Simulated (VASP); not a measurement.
# BeTeS4 (I4/mmm) in VASP: relaxation of cell and atoms with PBE

Aim: the relaxation of cell and atoms of BeTeS4 with PBE.

All numbers are computed with VASP 6.6.1; they aren't measurements. Logs are shortened: lines on timing, memory, paths and dates and some standing lists are left out, and cuts for length are marked.

### 1 The cell of the first run

The structure is tetragonal, space group I4/mmm (No. 139). The conventional cell has a = 6.433 Å, b = 6.433 Å, c = 7.058 Å, α = 90.00°, β = 90.00°, γ = 90.00°. Be (site symmetry 4/mmm) has 8 S at 2.88 Å and 2 Te at 3.53 Å within 3.8 Å. Te (site symmetry 4/mmm) has 8 S at 2.88 Å and 2 Be at 3.53 Å within 3.8 Å. Within 3.8 Å of S (site symmetry 2/m) lie 2 Be at 2.88 Å and 2 Te at 2.88 Å and 6 S at 3.22 to 3.53 Å.

The cell was generated, and may not be a known phase.

### 2 Relaxation of cell and atoms, PBE

Input file INCAR:

```
PREC = Accurate ; ENCUT = 600
EDIFF = 1E-7 ; ISMEAR = 0
SIGMA = 0.15 ; LREAL = F
LASPH = T ; NELM = 120
ALGO = Normal ; ISIF = 3
LWAVE = F ; LCHARG = F
GGA = PE ; IBRION = 2
NSW = 36 ; EDIFFG = -0.08
GGA_COMPAT = F ; NELMIN = 4
```

Input file KPOINTS:

```
regular mesh
0
Gamma
  3 3 3
```

Input file POSCAR:

```
BeTeS4
1.0
   -3.2164447800      3.2164447800      3.5288116900
    3.2164447800     -3.2164447800      3.5288116900
    3.2164447800      3.2164447800     -3.5288116900
Be Te S
1 1 4
Direct
    0.5000000000      0.5000000000      0.0000000000
    0.0000000000      0.0000000000      0.0000000000
    0.5000000000      0.5000000000      0.5000000000
    0.0000000000      0.0000000000      0.5000000000
    0.5000000000      0.0000000000      0.0000000000
    0.0000000000      0.5000000000      0.0000000000
```

Potentials or basis: VASP PAW PBE potentials, release 64 (Be, Te, S).

Started as:

```sh
$ cat potpaw_PBE.64/Be/POTCAR potpaw_PBE.64/Te/POTCAR potpaw_PBE.64/S/POTCAR > POTCAR
$ mpirun -np 1 vasp_std > vasp.out
```

OUTCAR:

```text
PREC = Accurate
   ENCUT = 600
   EDIFF = 1E-7
   ISMEAR = 0
   LREAL = F
   LASPH = T
   NELM = 120
   ISIF = 3
   GGA = PE
   IBRION = 2
   NSW = 36
   EDIFFG = -0.08
   NELMIN = 4

 ion  position               nearest neighbor table
   1  0.500  0.500  0.000-
   2  0.000  0.000  0.000-   3 2.88   4 2.88   5 2.88   6 2.88   4 2.88   6 2.88   5 2.88   3 2.88

   3  0.500  0.500  0.500-   2 2.88   2 2.88
   4  0.000  0.000  0.500-   2 2.88   2 2.88
   5  0.500  0.000  0.000-   2 2.88   2 2.88
   6  0.000  0.500  0.000-   2 2.88   2 2.88

  LATTYP: Found a body centered tetragonal cell.
 ALAT       =     6.4328895600
 C/A-ratio  =     1.0971155830

  Lattice vectors:

 A1 = (  -3.2164447800,   3.2164447800,   3.5288116900)
 A2 = (   3.2164447800,  -3.2164447800,   3.5288116900)
 A3 = (   3.2164447800,   3.2164447800,  -3.5288116900)

Analysis of symmetry for initial positions (statically):
=====================================================================
 Subroutine PRICEL returns:
 Original cell was already a primitive cell.

 Routine SETGRP: Setting up the symmetry group for a
 body centered tetragonal supercell.

 Subroutine GETGRP returns: Found 16 space group operations
 (whereof 16 operations were pure point group operations)
 out of a pool of 16 trial point group operations.

The static configuration has the point symmetry D_4h.

Analysis of symmetry for dynamics (positions and initial velocities):
=====================================================================
 Subroutine PRICEL returns:
 Original cell was already a primitive cell.

 Routine SETGRP: Setting up the symmetry group for a
 body centered tetragonal supercell.

 Subroutine GETGRP returns: Found 16 space group operations
 (whereof 16 operations were pure point group operations)
 out of a pool of 16 trial point group operations.

The dynamic configuration has the point symmetry D_4h.

 Subroutine INISYM returns: Found 16 space group operations
 (whereof 16 operations are pure point group operations),
 and found     1 'primitive' translations

----------------------------------------------------------------------------------------

                                     Primitive cell

  volume of cell :     146.0295

  direct lattice vectors                    reciprocal lattice vectors
    -3.216444780  3.216444780  3.528811690     0.000000000  0.155451138  0.141690757
     3.216444780 -3.216444780  3.528811690     0.155451138  0.000000000  0.141690757
     3.216444780  3.216444780 -3.528811690     0.155451138  0.155451138  0.000000000
[... 57 lines left out ...]
   total plane-waves  NPLWV = 110592
   dimension x,y,z NGX =    48 NGY =   48 NGZ =   48
   dimension x,y,z NGXF=    96 NGYF=   96 NGZF=   96
   ions per type =               1   1   4
   NGX,Y,Z   is equivalent  to a cutoff of  13.86, 13.86, 13.86 a.u.
   NGXF,Y,Z  is equivalent  to a cutoff of  27.72, 27.72, 27.72 a.u.
 SYSTEM =  unknown system
   PREC   = accura    normal or accurate (medium, high low for compatibility)
   ISTART =      0    job   : 0-new  1-cont  2-samecut
   ICHARG =      2    charge: 1-file 2-atom 10-const
   ISPIN  =      1    spin polarized calculation?
   LNONCOLLINEAR =      F non collinear calculations
   LSORBIT =      F    spin-orbit coupling
   LASPH  =      T    aspherical Exc in radial PAW
   ENCUT  =  600.0 eV  44.10 Ry    6.64 a.u.  11.50 11.50 11.50*2*pi/ulx,y,z
   NELM   =    120;   NELMIN=  4; NELMDL= -5     # of ELM steps
   EDIFF  = 0.1E-06   stopping-criterion for ELM
   LREAL  =      F    real-space projection
   EDIFFG = -.8E-01   stopping-criterion for IOM
   NSW    =     36    number of steps for IOM
   IBRION =      2    ionic relax: 0-MD 1-quasi-New 2-CG
   NFREE  =      1    steps in history (QN), initial steepest desc. (CG)
   ISIF   =      3    stress and relaxation
   ISYM   =      2    0-nonsym 1-usesym 2-fastsym
   POTIM  = 0.5000    time-step for ionic-motion
   TEBEG  =    0.0;   TEEND  =   0.0 temperature during run
   PSTRESS=    0.0 pullay stress
   NELECT =      32.0000    total number of electrons
   NUPDOWN=      -1.0000    fix difference up-down
   EMIN   =  10.00;   EMAX   =-10.00  energy-range for DOS
   EFERMI =   0.00;   METHOD = LEGACY
   ISMEAR =     0;   SIGMA  =   0.15  broadening in eV -4-tet -1-fermi 0-gaus
   EFERMI_NEDOS =   21; number of points for ismear=-14 and -15
   IALGO  =     38    algorithm
   IMIX   =      4    mixing-type and parameters
     AMIX     =   0.40;   BMIX     =  1.00
     AMIX_MAG =   1.60;   BMIX_MAG =  1.00
  volume/ion in A,a.u.               =      24.34       164.24
  Fermi-wavevector in a.u.,A,eV,Ry     =   0.986987  1.865134 13.254015  0.974143
  Thomas-Fermi vector in A             =   2.118408
   LORBIT       =      0    0 simple, 1 ext, 2 COOP (PROOUT), +10 PAW based schemes
   GGA     = PE    functional components
   LHFCALC =     F    Hartree Fock is set to
   AEXX    =    0.0000 exact exchange contribution
   IVDW    =     0    specifies the selected vdW correction
   LEPSILON=     F    determine dielectric tensor
   LRPA    =     F    only Hartree local field effects (RPA)
 conjugate gradient relaxation of ions
 non-spin polarized calculation
 Gauss-broadening in eV      SIGMA  =   0.15
  energy-cutoff  :      600.00
  volume of cell :      146.03
 maximum number of plane-waves:      4899
 NGX is ok and might be reduce to    48

--------------------------------------- Ionic step        1  -------------------------------------------

 number of electron      32.0000001 magnetization

 Free energy of the ion-electron system (eV)
  ---------------------------------------------------
  ext. energy  EPLUGINS =         0.00000000
  ---------------------------------------------------
  free energy    TOTEN  =       -18.63402125 eV

  energy without entropy =      -18.58643517  energy(sigma->0) =      -18.61022821

 E-fermi :   3.4658     XC(G=0):  -8.8473

 val. band max:        3.4056723397   @ k =  -0.3333  -0.3333   0.3333
 cond. band min:       3.4990990567   @ k =   0.3333   0.0000  -0.0000
 fundamental gap:      0.0934267170
 Fermi energy:         3.4657868046

 k-point     1 :       0.0000    0.0000    0.0000
  band No.  band energies     occupation
      1     -10.8599      2.00000
      2      -8.1635      2.00000
      3      -8.1635      2.00000
      4      -7.7741      2.00000
      5      -6.5127      2.00000
      6      -3.0091      2.00000
[... 246 lines left out ...]
--------------------------------------- Ionic step        4  -------------------------------------------

 number of electron      32.0000001 magnetization

 Free energy of the ion-electron system (eV)
  ---------------------------------------------------
  ext. energy  EPLUGINS =         0.00000000
  ---------------------------------------------------
  free energy    TOTEN  =       -19.61989020 eV

  energy without entropy =      -19.59801465  energy(sigma->0) =      -19.60895242

 E-fermi :   5.9485     XC(G=0):  -9.6949

 val. band max:        5.6915347167   @ k =  -0.3333  -0.3333   0.3333
 cond. band min:       6.0198165141   @ k =   0.3333   0.0000  -0.0000
 fundamental gap:      0.3282817974
 Fermi energy:         5.9484546560

 k-point     1 :       0.0000    0.0000    0.0000
  band No.  band energies     occupation
      1     -10.1289      2.00000
      2      -6.4770      2.00000
      3      -6.4770      2.00000
      4      -5.6378      2.00000
      5      -4.1208      2.00000
      6      -2.3449      2.00000
[... 160 lines left out ...]
  FREE ENERGIE OF THE ION-ELECTRON SYSTEM (eV)
  ---------------------------------------------------
  free  energy   TOTEN  =       -19.6198901951 eV

  energy  without entropy=      -19.5980146542  energy(sigma->0) =      -19.60895242

 reached required accuracy - stopping structural energy minimisation
```

OSZICAR:

```text
N       E                     dE             d eps       ncg     rms          rms(c)
DAV:   1     0.169125767585E+03    0.16913E+03   -0.14034E+04   240   0.149E+03
DAV:   2    -0.361064095396E+01   -0.17274E+03   -0.16615E+03   320   0.220E+02
DAV:   3    -0.197284779712E+02   -0.16118E+02   -0.15312E+02   312   0.723E+01
[... 42 lines left out ...]
DAV:   4    -0.196198872000E+02    0.73569E-04   -0.67766E-04   288   0.160E-01    0.454E-02
DAV:   5    -0.196198874811E+02   -0.28110E-06   -0.83218E-05   308   0.523E-02    0.551E-02
DAV:   6    -0.196198883901E+02   -0.90899E-06   -0.37581E-06   292   0.124E-02    0.446E-02
DAV:   7    -0.196198901322E+02   -0.17422E-05   -0.73694E-06   264   0.162E-02    0.449E-03
DAV:   8    -0.196198901951E+02   -0.62872E-07   -0.41472E-07   272   0.409E-03
   4 F= -.19619890E+02 E0= -.19608952E+02  d E =-.101717E-01
```

It took 2.2 min on 1 thread of Intel Xeon (Emerald Rapids), shared host; peak memory 0.35 GiB.

What came out:

- Free energy: -19.6199 eV
- Relaxed volume: 19.90 Å³/atom
- Relaxed cell: a = 5.398 Å, b = 5.398 Å, c = 5.398 Å, α = 113.52°, β = 113.52°, γ = 101.65°
- Space group after relaxing (to 0.1 Å): I4/mmm (No. 139)
- Energy gained by relaxing: 164.3 meV/atom
- Ionic steps: 4
- Pressure after relaxing: 0.1 GPa
- Band gap on the k mesh: zero (bands 16 and 17 overlap by 1.07 eV)

The path:
```csv
step,energy change (eV),largest force (eV/Å),pressure (GPa),volume (Å³)
1,0.0000,0.0000,-9.09,146.03
2,-0.9754,0.0000,0.52,118.70
3,-0.9757,0.0000,0.28,119.09
4,-0.9859,0.0000,0.10,119.40
```

Final structure:
```yaml
crystal:
  lattice:
    - [-2.95878, 2.95878, 3.40976]
    - [2.95878, -2.95878, 3.40976]
    - [2.95878, 2.95878, -3.40976]
  atoms:
    - { symbol: Be, position: [0.50000, 0.50000, 0.00000] }
    - { symbol: Te, position: [0.00000, 0.00000, 0.00000] }
    - { symbol: S, position: [0.50000, 0.50000, 0.50000] }
    - { symbol: S, position: [0.00000, 0.00000, 0.50000] }
    - { symbol: S, position: [0.50000, 0.00000, 0.00000] }
    - { symbol: S, position: [0.00000, 0.50000, 0.00000] }
```

Caveat: the k points lie up to 0.47 Å⁻¹ apart in the final cell, too coarse for converged energies and pressures of a metal; the volume moved by over 15 % at a fixed basis, so the end points are rough; spin-orbit coupling is left out, which moves the levels of the heavy elements.

The gap in the log of VASP goes by the Fermi energy; the results here count the filled bands.